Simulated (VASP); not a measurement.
# LiH17O9 in VASP: single point with LDA

Aim: the single point of LiH17O9 with LDA.

Program: VASP 6.6.1. These are calculated values, not measurements. Logs are shortened: lines on timing, memory, paths and dates and some standing lists are left out, and cuts for length are marked.

## Step 1: The cell of the first run

The cell holds a disordered packing, 27 atoms: a = 6.573 Å, b = 6.573 Å, c = 6.573 Å, α = 90.00°, β = 90.00°, γ = 90.00°.

## Step 2: Single point, LDA

INCAR

```
SYSTEM = LiH17O9
ALGO = Normal ; EDIFF = 1E-6
ENCUT = 650 ; GGA = CA
GGA_COMPAT = .FALSE. ; ISIF = 2
ISMEAR = -1 ; LASPH = .TRUE.
LCHARG = .FALSE. ; LREAL = .FALSE.
LWAVE = .FALSE. ; NBANDS = 56
NELM = 120 ; PREC = Accurate
SIGMA = 0.02
```

KPOINTS

```
k-points
0
G
  1 1 1
  0 0 0
```

POSCAR

```
LiH17O9
1.0
    6.5731380000      0.0000000000      0.0000000000
    0.0000000000      6.5731380000      0.0000000000
    0.0000000000      0.0000000000      6.5731380000
O H Li
9 17 1
Direct
    1.0627344200      0.7022673189      0.0843889174
    0.6103021114      0.3911069568      0.9545669055
    0.8167636219      0.2691712847      0.2496372357
    0.2062789493      0.4196625721      0.3928260749
    1.0344374331      0.3257804720      0.8687783521
    0.1113166953      0.8288430883      0.4561595999
    0.5937346820      0.9904858228      0.3164394236
    0.8045928748      0.4973575787      0.5946322746
    0.4227052589      0.2027950729      0.6885600150
    0.9815555371      0.5807728364      0.0685060925
    1.0056536163      0.8043342464     -0.0230483522
    0.5543775287      0.5227031594      1.0263438863
    0.4959275159      0.2868797217      0.7855304422
    0.7509807340      0.3540013917      0.3628556102
    0.6947518826      0.3331133471      0.1064027562
    0.0973964034      0.3536210559      0.3385445430
    0.1873838644      0.5591393335      0.4245308709
    1.1634169251      0.2422282934      0.8365106590
    0.9322944384      0.2206860711      0.8755635436
    0.0836130323      0.7916766695      0.2827112408
   -0.0099191589      0.8088678497      0.5310705480
    0.7156399272      1.1197847969      0.2980311687
    0.6501308812      0.9214016197      0.2028254998
    0.9378321283      0.4686041887      0.6534017694
    0.6923481600      0.4839241166      0.7010198173
    0.3743265393      0.3138531399      0.5857324158
    0.3233006823      0.9774783368      0.4700798918
```

Potentials or basis: VASP PAW LDA potentials, release 64 (O, H, Li_sv).

Command:

```bash
> cat potpaw_LDA.64/O/POTCAR potpaw_LDA.64/H/POTCAR potpaw_LDA.64/Li_sv/POTCAR > POTCAR
> mpirun -np 1 vasp_gam > vasp.out
```

OUTCAR:

```text
SYSTEM = LiH17O9
   EDIFF = 1E-6
   ENCUT = 650
   GGA = CA
   ISIF = 2
   ISMEAR = -1
   LASPH = .TRUE.
   LREAL = .FALSE.
   NELM = 120
   PREC = Accurate

 ion  position               nearest neighbor table
   1  0.063  0.702  0.084-  10 0.97  11 1.04
   2  0.610  0.391  0.955-  12 1.05  15 1.20
   3  0.817  0.269  0.250-  14 1.03  22 1.23  15 1.31
   4  0.206  0.420  0.393-  16 0.91  17 0.95
   5  0.034  0.326  0.869-  19 0.96  18 1.03
   6  0.111  0.829  0.456-  21 0.95  20 1.18  27 1.70
   7  0.594  0.990  0.316-  23 0.95  22 1.17  27 2.05
   8  0.805  0.497  0.595-  24 0.98  25 1.02
   9  0.423  0.203  0.689-  13 0.97  26 1.04  27 2.16
  10  0.982  0.581  0.069-   1 0.97
  11  0.006  0.804  0.977-   1 1.04
  12  0.554  0.523  0.026-   2 1.05
  13  0.496  0.287  0.786-   9 0.97
  14  0.751  0.354  0.363-   3 1.03
  15  0.695  0.333  0.106-   2 1.20   3 1.31
  16  0.097  0.354  0.339-   4 0.91
  17  0.187  0.559  0.425-   4 0.95
  18  0.163  0.242  0.837-   5 1.03
  19  0.932  0.221  0.876-   5 0.96
  20  0.084  0.792  0.283-   6 1.18
  21  0.990  0.809  0.531-   6 0.95
  22  0.716  0.120  0.298-   7 1.17   3 1.23
  23  0.650  0.921  0.203-   7 0.95
  24  0.938  0.469  0.653-   8 0.98
  25  0.692  0.484  0.701-   8 1.02
  26  0.374  0.314  0.586-   9 1.04
  27  0.323  0.977  0.470-   6 1.70   7 2.05   9 2.16

  LATTYP: Found a simple cubic cell.
 ALAT       =     6.5731380000

  Lattice vectors:

 A1 = (   6.5731380000,   0.0000000000,   0.0000000000)
 A2 = (   0.0000000000,   6.5731380000,   0.0000000000)
 A3 = (   0.0000000000,   0.0000000000,   6.5731380000)

Analysis of symmetry for initial positions (statically):
=====================================================================
 Subroutine PRICEL returns:
 Original cell was already a primitive cell.

 Routine SETGRP: Setting up the symmetry group for a
 simple cubic supercell.

 Subroutine GETGRP returns: Found  1 space group operations
 (whereof  1 operations were pure point group operations)
 out of a pool of 48 trial point group operations.

The static configuration has the point symmetry C_1 .

Analysis of symmetry for dynamics (positions and initial velocities):
=====================================================================
 Subroutine PRICEL returns:
 Original cell was already a primitive cell.

 Routine SETGRP: Setting up the symmetry group for a
 simple cubic supercell.

 Subroutine GETGRP returns: Found  1 space group operations
 (whereof  1 operations were pure point group operations)
 out of a pool of 48 trial point group operations.

The dynamic configuration has the point symmetry C_1 .

 Subroutine INISYM returns: Found  1 space group operations
 (whereof  1 operations are pure point group operations),
 and found     1 'primitive' translations

----------------------------------------------------------------------------------------

                                     Primitive cell

  volume of cell :     283.9999

  direct lattice vectors                    reciprocal lattice vectors
     6.573138000  0.000000000  0.000000000     0.152134338  0.000000000  0.000000000
     0.000000000  6.573138000  0.000000000     0.000000000  0.152134338  0.000000000
     0.000000000  0.000000000  6.573138000     0.000000000  0.000000000  0.152134338

  length of vectors
     6.573138000  6.573138000  6.573138000     0.152134338  0.152134338  0.152134338

  position of ions in fractional coordinates (direct lattice)
     0.062734420  0.702267319  0.084388917
     0.610302111  0.391106957  0.954566906
     0.816763622  0.269171285  0.249637236
     0.206278949  0.419662572  0.392826075
     0.034437433  0.325780472  0.868778352
     0.111316695  0.828843088  0.456159600
[... 19 lines left out ...]
     0.374326539  0.313853140  0.585732416
     0.323300682  0.977478337  0.470079892

  ion indices of the primitive-cell ions
   primitive index   ion index
                 1           1
                 2           2
                 3           3
                 4           4
                 5           5
                 6           6
[... 19 lines left out ...]
                26          26
                27          27

----------------------------------------------------------------------------------------

 KPOINTS: k-points

Automatic generation of k-mesh.
 Grid dimensions read from file:
 generate k-points for:    1    1    1

 Generating k-lattice:

  Cartesian coordinates                     Fractional coordinates (reciprocal lattice)
     0.152134338  0.000000000  0.000000000     1.000000000  0.000000000  0.000000000
     0.000000000  0.152134338  0.000000000     0.000000000  1.000000000  0.000000000
     0.000000000  0.000000000  0.152134338     0.000000000  0.000000000  1.000000000

  Length of vectors
     0.152134338  0.152134338  0.152134338

  Shift w.r.t. Gamma in fractional coordinates (k-lattice)
     0.000000000  0.000000000  0.000000000

 Subroutine IBZKPT returns following result:
 ===========================================

 Found      1 irreducible k-points:

 Following reciprocal coordinates:
            Coordinates               Weight
  0.000000  0.000000  0.000000      1.000000
   k-points           NKPTS =      1   k-points in BZ     NKDIM =      1   number of bands    NBANDS=     56
   number of dos      NEDOS =    301   number of ions     NIONS =     27
   total plane-waves  NPLWV = 175616
   dimension x,y,z NGX =    56 NGY =   56 NGZ =   56
   dimension x,y,z NGXF=   112 NGYF=  112 NGZF=  112
   ions per type =               9  17   1
   NGX,Y,Z   is equivalent  to a cutoff of  14.16, 14.16, 14.16 a.u.
   NGXF,Y,Z  is equivalent  to a cutoff of  28.33, 28.33, 28.33 a.u.
 SYSTEM =  LiH17O9
   PREC   = accura    normal or accurate (medium, high low for compatibility)
   ISTART =      0    job   : 0-new  1-cont  2-samecut
   ICHARG =      2    charge: 1-file 2-atom 10-const
   ISPIN  =      1    spin polarized calculation?
   LNONCOLLINEAR =      F non collinear calculations
   LSORBIT =      F    spin-orbit coupling
   LASPH  =      T    aspherical Exc in radial PAW
   ENCUT  =  650.0 eV  47.77 Ry    6.91 a.u.  13.66 13.66 13.66*2*pi/ulx,y,z
   NELM   =    120;   NELMIN=  2; NELMDL= -5     # of ELM steps
   EDIFF  = 0.1E-05   stopping-criterion for ELM
   LREAL  =      F    real-space projection
   EDIFFG = 0.1E-04   stopping-criterion for IOM
   NSW    =      0    number of steps for IOM
   IBRION =     -1    ionic relax: 0-MD 1-quasi-New 2-CG
   NFREE  =      0    steps in history (QN), initial steepest desc. (CG)
   ISIF   =      2    stress and relaxation
   ISYM   =      2    0-nonsym 1-usesym 2-fastsym
   POTIM  = 0.5000    time-step for ionic-motion
   TEBEG  =    0.0;   TEEND  =   0.0 temperature during run
   PSTRESS=    0.0 pullay stress
   NELECT =      74.0000    total number of electrons
   NUPDOWN=      -1.0000    fix difference up-down
   EMIN   =  10.00;   EMAX   =-10.00  energy-range for DOS
   EFERMI =   0.00;   METHOD = LEGACY
   ISMEAR =    -1;   SIGMA  =   0.02  broadening in eV -4-tet -1-fermi 0-gaus
   EFERMI_NEDOS =   21; number of points for ismear=-14 and -15
   IALGO  =     38    algorithm
   IMIX   =      4    mixing-type and parameters
     AMIX     =   0.40;   BMIX     =  1.00
     AMIX_MAG =   1.60;   BMIX_MAG =  1.00
  volume/ion in A,a.u.               =      10.52        70.98
  Fermi-wavevector in a.u.,A,eV,Ry     =   1.045633  1.975960 14.875910  1.093349
  Thomas-Fermi vector in A             =   2.180437
   LORBIT       =      0    0 simple, 1 ext, 2 COOP (PROOUT), +10 PAW based schemes
   GGA     = CA    functional components
   LHFCALC =     F    Hartree Fock is set to
   AEXX    =    0.0000 exact exchange contribution
   IVDW    =     0    specifies the selected vdW correction
   LEPSILON=     F    determine dielectric tensor
   LRPA    =     F    only Hartree local field effects (RPA)
 non-spin polarized calculation
  energy-cutoff  :      650.00
  volume of cell :      284.00
 maximum number of plane-waves:      5390
 NGX is ok and might be reduce to    54

 number of electron      74.0000001 magnetization

 Free energy of the ion-electron system (eV)
  ---------------------------------------------------
  ext. energy  EPLUGINS =         0.00000000
  ---------------------------------------------------
  free energy    TOTEN  =      -137.67999590 eV

  energy without entropy =     -137.67999590  energy(sigma->0) =     -137.67999590

 E-fermi :  -2.3114     XC(G=0):  -7.1890

 val. band max:       -2.8191133320   @ k =   0.0000   0.0000   0.0000
 cond. band min:       0.0838532008   @ k =   0.0000   0.0000   0.0000
 fundamental gap:      2.9029665328
 Fermi energy:        -2.3114193753

 k-point     1 :       0.0000    0.0000    0.0000
  band No.  band energies     occupation
      1     -45.1405      2.00000
      2     -23.2687      2.00000
      3     -22.2148      2.00000
      4     -21.9403      2.00000
      5     -21.6808      2.00000
      6     -21.3425      2.00000
[... 41 lines left out ...]
     48       5.9141      0.00000
     49       5.9708      0.00000
 [bands above 49 left out]

------------------------ aborting loop because EDIFF is reached ----------------------------------------

  FORCE on cell =-STRESS in cart. coord.  units (eV):
  Direction    XX          YY          ZZ          XY          YZ          ZX
  --------------------------------------------------------------------------------------
  -------------------------------------------------------------------------------------
  Total       -0.1662726     -0.3069097     -5.5456997      5.4162046      1.2237762      2.0460987
  in kB       -0.9380220     -1.7314219    -31.2859021     30.5553595      6.9038976     11.5430055
  external PRESSURE =     -11.3184487 kB  Pullay stress =       0.0000000 kB

 VOLUME and BASIS-vectors are now :
 -----------------------------------------------------------------------------
  energy-cutoff  :      650.00
  volume of cell :      284.00
      direct lattice vectors                 reciprocal lattice vectors
     6.573138000  0.000000000  0.000000000     0.152134338  0.000000000  0.000000000
     0.000000000  6.573138000  0.000000000     0.000000000  0.152134338  0.000000000
     0.000000000  0.000000000  6.573138000     0.000000000  0.000000000  0.152134338

 POSITION                                       TOTAL-FORCE (eV/Angst)
 -----------------------------------------------------------------------------------
      0.41236      4.61610      0.55470        -0.441171      3.167263     -1.304967
      4.01160      2.57080      6.27450        -0.437598      2.932060      2.421674
      5.36870      1.76930      1.64090        -1.015724      1.421929      0.377390
      1.35590      2.75850      2.58210         4.759049     -0.023853      1.766417
      0.22636      2.14140      5.71060         2.034232     -0.940216     -0.388034
      0.73170      5.44810      2.99840         0.955568     -0.622961     -3.262870
[... 19 lines left out ...]
      2.46050      2.06300      3.85010        -0.027984     -1.411820      0.538248
      2.12510      6.42510      3.08990         1.873835      0.975071      0.081639
 -----------------------------------------------------------------------------------
    total drift:                               -0.002015      0.001439     -0.000957

  FREE ENERGIE OF THE ION-ELECTRON SYSTEM (eV)
  ---------------------------------------------------
  free  energy   TOTEN  =      -137.6799959017 eV

  energy  without entropy=     -137.6799959017  energy(sigma->0) =     -137.67999590
```

Wall time 32 s (1 thread of Intel Xeon 8481C, shared host); peak memory 0.31 GiB.

Results:

```
Free energy   : -137.6800 eV
Pressure      : -1.1 GPa
Largest force : 5.076 eV/Å
```

Forces in eV/Å, atoms in the order of the input:
```
O   -0.441  3.167 -1.305
O   -0.438  2.932  2.422
O   -1.016  1.422  0.377
O    4.759 -0.024  1.766
O    2.034 -0.940 -0.388
O    0.956 -0.623 -3.263
O   -0.533  0.428  1.161
O   -1.806  1.038 -0.594
O   -2.341  0.240 -2.914
H   -0.383 -1.432 -0.142
H    0.965 -1.693  1.791
H    0.478 -2.210 -1.544
H    0.982  0.438  1.928
H    1.296 -0.253 -0.155
H    0.725 -0.535 -0.746
H   -4.000 -1.742 -1.794
H   -0.709  1.686  0.240
H   -0.555  1.207  0.055
H   -0.857  0.013  0.189
H   -0.196  0.015  2.085
H   -1.764 -0.412  0.444
H   -0.666 -0.168  0.218
H   -0.053 -1.256 -1.088
H    0.067 -0.726  0.826
H    1.649 -0.137 -0.189
H   -0.028 -1.412  0.538
Li   1.874  0.975  0.082
```

Stress tensor (GPa, compression positive):
```
-0.09  3.06  1.15
 3.06 -0.17  0.69
 1.15  0.69 -3.13
```

Levels at points of the mesh, in eV from the Fermi level:
| k point | band 34 | band 35 | band 36 | band 37 | band 38 | band 39 | band 40 | band 41 |
| --- | --- | --- | --- | --- | --- | --- | --- | --- |
| (0.00, 0.00, 0.00) | -1.33 | -1.17 | -0.77 | -0.51 | 2.40 | 4.95 | 5.71 | 6.28 |

Caveat: the k points lie up to 0.96 Å⁻¹ apart, too coarse for converged energies, forces and pressures; the atoms stand as in a frame of molecular dynamics.
